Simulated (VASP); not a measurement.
Wanted: the native input for a VASP 6.6.1 run.

- Task: single point
- Functional: PBE
- Potentials or basis: VASP PAW PBE potentials, release 64 (Mg, O)
- Cutoff: 520 eV
- k mesh: 3 × 3 × 4
- Occupations: gaussian, width 0.1 eV
- Spin: no spin polarisation
- Dipole correction: no
- Further INCAR settings: ALGO = Normal; EDIFF = 1e-06; NBANDS = 22

The structure of Mg3O lies in POSCAR:

```
Mg3O
1.0
    6.1825844700      0.0000000000      0.0000000000
   -3.0912922400      5.3542752100      0.0000000000
    0.0000000000      0.0000000000      4.8379384300
Mg O
6 2
Direct
    0.1666284800      0.3332569600      0.2500000000
    0.1666284800      0.8333715200      0.2500000000
    0.6667430400      0.8333715200      0.2500000000
    0.8333715200      0.6667430400      0.7500000000
    0.8333715200      0.1666284800      0.7500000000
    0.3332569600      0.1666284800      0.7500000000
    0.3333333300      0.6666666700      0.7500000000
    0.6666666700      0.3333333300      0.2500000000
```

The cell was generated, and may not be a known phase.

One way to write it, as run:

INCAR

```
SYSTEM = Mg3O
PREC     = Accurate       ! precision mode
ENCUT    = 520            ! plane-wave cutoff, eV
EDIFF    = 1E-6           ! SCF threshold, eV
ISMEAR   = 0              ! smearing method
SIGMA    = 0.1            ! smearing width, eV
LREAL    = .False.        ! projectors in reciprocal space
LASPH    = .True.         ! aspherical terms in the spheres
NELM     = 100            ! most SCF steps
ALGO     = Normal         ! electronic algorithm
ISIF     = 2              ! what is computed and relaxed
LWAVE    = .False.        ! write WAVECAR
LCHARG   = .False.        ! write CHGCAR
GGA      = PE             ! functional
NBANDS   = 22             ! bands
```

KPOINTS

```
regular mesh
0
Gamma
  3 3 4
  0 0 0
```

Potentials or basis: VASP PAW PBE potentials, release 64 (Mg, O).

Launch:

```sh
$ cat potpaw_PBE.64/Mg/POTCAR potpaw_PBE.64/O/POTCAR > POTCAR
$ mpirun -np 1 vasp_std > vasp.out
```

It gave:

```yaml
Pressure: -4.5 GPa
Largest_force: 0.556 eV/Å
Band_gap_on_the_k_mesh: zero (bands 12 and 13 overlap by 0.52 eV)
```

Caveat: the k points lie up to 0.39 Å⁻¹ apart, too coarse for converged energies and pressures of a metal; semilocal functionals underestimate gaps, and a narrow one can read as zero.

Run time: 26 s on 1 thread of Intel(R) Xeon(R) 6975P-C (Granite Rapids) (shared host), peak memory 0.26 GiB.
